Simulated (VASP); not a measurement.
# GaN (F-43m) in VASP: single point with PBE

Aim: the single point of GaN with PBE.

Program: VASP 6.6.1. These are calculated values, not measurements. Logs are shortened: lines on timing, memory, paths and dates and some standing lists are left out, and cuts for length are marked.

## Step 1: The cell of the first run

Symmetry: F-43m, No. 216, cubic system. The conventional cell has a = 4.549 Å, b = 4.549 Å, c = 4.549 Å, α = 90.00°, β = 90.00°, γ = 90.00°. Ga (site symmetry -43m) has 4 N at 1.97 Å within 2.6 Å. Within 2.6 Å of N (site symmetry -43m) lie 4 Ga at 1.97 Å.

## Step 2: Single point, PBE

The input, INCAR:

```
PREC = Accurate ; ENCUT = 600
EDIFF = 1E-6 ; ISMEAR = 0
SIGMA = 0.02 ; LREAL = False
LASPH = True ; NELM = 120
ALGO = Normal ; ISIF = 2
LWAVE = False ; LCHARG = True
GGA = PE ; LELF = True
LVHAR = True ; NBANDS = 16
GGA_COMPAT = False
```

The input, KPOINTS:

```
Automatic mesh
0
Gamma
  10 10 10
```

The input, POSCAR:

```
GaN
1.0
    0.0000000000      2.2744128235      2.2744128235
    2.2744128235      0.0000000000      2.2744128235
    2.2744128235      2.2744128235      0.0000000000
Ga N
1 1
Direct
    0.0000000000      0.0000000000      0.0000000000
    0.2500000000      0.2500000000      0.2500000000
```

Potentials or basis: VASP PAW PBE potentials, release 64 (Ga_d, N).

The run is started by

```sh
$ cat potpaw_PBE.64/Ga_d/POTCAR potpaw_PBE.64/N/POTCAR > POTCAR
$ mpirun -np 1 vasp_std > vasp.out
```

OUTCAR:

```text
PREC = Accurate
   ENCUT = 600
   EDIFF = 1E-6
   ISMEAR = 0
   LREAL = False
   LASPH = True
   NELM = 120
   ISIF = 2
   GGA = PE

 ion  position               nearest neighbor table
   1  0.000  0.000  0.000-   2 1.97   2 1.97   2 1.97   2 1.97
   2  0.250  0.250  0.250-   1 1.97   1 1.97   1 1.97   1 1.97

  LATTYP: Found a face centered cubic cell.
 ALAT       =     4.5488256470

  Lattice vectors:

 A1 = (   0.0000000000,   2.2744128235,   2.2744128235)
 A2 = (   2.2744128235,   0.0000000000,   2.2744128235)
 A3 = (   2.2744128235,   2.2744128235,   0.0000000000)

Analysis of symmetry for initial positions (statically):
=====================================================================
 Subroutine PRICEL returns:
 Original cell was already a primitive cell.

 Routine SETGRP: Setting up the symmetry group for a
 face centered cubic supercell.

 Subroutine GETGRP returns: Found 24 space group operations
 (whereof 24 operations were pure point group operations)
 out of a pool of 48 trial point group operations.

The static configuration has the point symmetry T_d .

Analysis of symmetry for dynamics (positions and initial velocities):
=====================================================================
 Subroutine PRICEL returns:
 Original cell was already a primitive cell.

 Routine SETGRP: Setting up the symmetry group for a
 face centered cubic supercell.

 Subroutine GETGRP returns: Found 24 space group operations
 (whereof 24 operations were pure point group operations)
 out of a pool of 48 trial point group operations.

The dynamic configuration has the point symmetry T_d .

 Subroutine INISYM returns: Found 24 space group operations
 (whereof 24 operations are pure point group operations),
 and found     1 'primitive' translations

----------------------------------------------------------------------------------------

                                     Primitive cell

  volume of cell :      23.5309

  direct lattice vectors                    reciprocal lattice vectors
     0.000000000  2.274412824  2.274412824    -0.219836960  0.219836960  0.219836960
     2.274412824  0.000000000  2.274412824     0.219836960 -0.219836960  0.219836960
     2.274412824  2.274412824  0.000000000     0.219836960  0.219836960 -0.219836960

  length of vectors
     3.216505461  3.216505461  3.216505461     0.380768783  0.380768783  0.380768783

[... 78 lines left out ...]
   ENCUT  =  600.0 eV  44.10 Ry    6.64 a.u.   6.42  6.42  6.42*2*pi/ulx,y,z
   NELM   =    120;   NELMIN=  2; NELMDL= -5     # of ELM steps
   EDIFF  = 0.1E-05   stopping-criterion for ELM
   LREAL  =      F    real-space projection
   EDIFFG = 0.1E-04   stopping-criterion for IOM
   NSW    =      0    number of steps for IOM
   IBRION =     -1    ionic relax: 0-MD 1-quasi-New 2-CG
   NFREE  =      0    steps in history (QN), initial steepest desc. (CG)
   ISIF   =      2    stress and relaxation
   ISYM   =      2    0-nonsym 1-usesym 2-fastsym
   POTIM  = 0.5000    time-step for ionic-motion
   TEBEG  =    0.0;   TEEND  =   0.0 temperature during run
   PSTRESS=    0.0 pullay stress
   NELECT =      18.0000    total number of electrons
   NUPDOWN=      -1.0000    fix difference up-down
   EMIN   =  10.00;   EMAX   =-10.00  energy-range for DOS
   EFERMI =   0.00;   METHOD = LEGACY
   ISMEAR =     0;   SIGMA  =   0.02  broadening in eV -4-tet -1-fermi 0-gaus
   EFERMI_NEDOS =   21; number of points for ismear=-14 and -15
   IALGO  =     38    algorithm
   IMIX   =      4    mixing-type and parameters
     AMIX     =   0.40;   BMIX     =  1.00
     AMIX_MAG =   1.60;   BMIX_MAG =  1.00
  volume/ion in A,a.u.               =      11.77        79.40
  Fermi-wavevector in a.u.,A,eV,Ry     =   1.497223  2.829340 30.499847  2.241675
  Thomas-Fermi vector in A             =   2.609138
   LORBIT       =      0    0 simple, 1 ext, 2 COOP (PROOUT), +10 PAW based schemes
   GGA     = PE    functional components
   LHFCALC =     F    Hartree Fock is set to
   AEXX    =    0.0000 exact exchange contribution
   IVDW    =     0    specifies the selected vdW correction
   LEPSILON=     F    determine dielectric tensor
   LRPA    =     F    only Hartree local field effects (RPA)
 non-spin polarized calculation
 Gauss-broadening in eV      SIGMA  =   0.02
  energy-cutoff  :      600.00
  volume of cell :       23.53
 maximum number of plane-waves:       801
 NGX is ok and might be reduce to    28

 number of electron      18.0000002 magnetization

 Free energy of the ion-electron system (eV)
  ---------------------------------------------------
  ext. energy  EPLUGINS =         0.00000000
  ---------------------------------------------------
  free energy    TOTEN  =       -12.15503903 eV

  energy without entropy =      -12.15503903  energy(sigma->0) =      -12.15503903

 E-fermi :   5.0744     XC(G=0): -11.5196

 val. band max:        4.9844562685   @ k =   0.0000   0.0000   0.0000
 cond. band min:       6.5300279058   @ k =   0.0000   0.0000   0.0000
 fundamental gap:      1.5455716373
 Fermi energy:         5.0744244967

 k-point     1 :       0.0000    0.0000    0.0000
  band No.  band energies     occupation
      1     -10.7171      2.00000
      2      -8.4384      2.00000
      3      -8.4384      2.00000
      4      -8.4384      2.00000
      5      -8.1458      2.00000
      6      -8.1458      2.00000
[... 433 lines left out ...]
      3      -8.2321      2.00000
      4      -8.2320      2.00000
      5      -8.0899      2.00000
      6      -7.1885      2.00000
[... 8 lines left out ...]
     15      26.8408      0.00000
     16      27.1113      0.00000

 [... further k-points ...]

------------------------ aborting loop because EDIFF is reached ----------------------------------------

  FORCE on cell =-STRESS in cart. coord.  units (eV):
  Direction    XX          YY          ZZ          XY          YZ          ZX
  --------------------------------------------------------------------------------------
  -------------------------------------------------------------------------------------
  Total       -0.0119084     -0.0119084     -0.0119084      0.0000000      0.0000000      0.0000000
  in kB       -0.8108206     -0.8108206     -0.8108206      0.0000000      0.0000000      0.0000000
  external PRESSURE =      -0.8108206 kB  Pullay stress =       0.0000000 kB

 VOLUME and BASIS-vectors are now :
 -----------------------------------------------------------------------------
  energy-cutoff  :      600.00
  volume of cell :       23.53
      direct lattice vectors                 reciprocal lattice vectors
     0.000000000  2.274412824  2.274412824    -0.219836960  0.219836960  0.219836960
     2.274412824  0.000000000  2.274412824     0.219836960 -0.219836960  0.219836960
     2.274412824  2.274412824  0.000000000     0.219836960  0.219836960 -0.219836960

 POSITION                                       TOTAL-FORCE (eV/Angst)
 -----------------------------------------------------------------------------------
      0.00000      0.00000      0.00000         0.000000      0.000000      0.000000
      1.13721      1.13721      1.13721        -0.000000     -0.000000     -0.000000
 -----------------------------------------------------------------------------------
    total drift:                                0.000000      0.000000      0.000000

  FREE ENERGIE OF THE ION-ELECTRON SYSTEM (eV)
  ---------------------------------------------------
  free  energy   TOTEN  =       -12.1550390299 eV

  energy  without entropy=      -12.1550390299  energy(sigma->0) =      -12.15503903
```

OSZICAR:

```text
N       E                     dE             d eps       ncg     rms          rms(c)
DAV:   1     0.910996778017E+02    0.91100E+02   -0.10115E+04  1648   0.217E+03
DAV:   2    -0.745451263710E+01   -0.98554E+02   -0.90898E+02  1736   0.361E+02
DAV:   3    -0.140332886645E+02   -0.65788E+01   -0.65487E+01  1760   0.771E+01
DAV:   4    -0.141114634195E+02   -0.78175E-01   -0.78163E-01  1896   0.921E+00
DAV:   5    -0.141126138078E+02   -0.11504E-02   -0.11504E-02  1808   0.982E-01    0.761E+00
DAV:   6    -0.121564023878E+02    0.19562E+01   -0.49455E+00  2288   0.393E+01    0.268E+00
DAV:   7    -0.121624320377E+02   -0.60296E-02   -0.31644E-01  1656   0.674E+00    0.174E+00
DAV:   8    -0.121590591429E+02    0.33729E-02   -0.63748E-02  1744   0.334E+00    0.801E-01
DAV:   9    -0.121547326295E+02    0.43265E-02   -0.14342E-02  2272   0.269E+00    0.214E-01
DAV:  10    -0.121551254443E+02   -0.39281E-03   -0.14551E-03  1736   0.530E-01    0.105E-01
DAV:  11    -0.121550331283E+02    0.92316E-04   -0.28183E-04  2224   0.277E-01    0.704E-03
DAV:  12    -0.121550391854E+02   -0.60571E-05   -0.30644E-05  1728   0.596E-02    0.876E-03
DAV:  13    -0.121550390299E+02    0.15549E-06   -0.10247E-06  1536   0.158E-02
   1 F= -.12155039E+02 E0= -.12155039E+02  d E =-.551119E-13
```

It took 24 s on 1 thread of Intel Xeon 8481C, shared host; peak memory 0.17 GiB.

What came out:

| Property | Result |
| --- | --- |
| Free energy | -12.1550 eV |
| Pressure | -0.1 GPa |
| Band gap on the k mesh | 1.55 eV |

Levels at points of the mesh, in eV from the valence-band top:
```
           k point  band 7  band 8  band 9  band 10  band 11  band 12
(0.00, 0.00, 0.00)    0.00    0.00    0.00     1.55    10.13    10.13
(0.50, 0.00, 0.00)   -6.86   -0.93   -0.93     4.45     8.59    10.22
(0.50, 0.50, 0.00)   -6.01   -2.61   -2.61     3.34     6.50    11.52
```
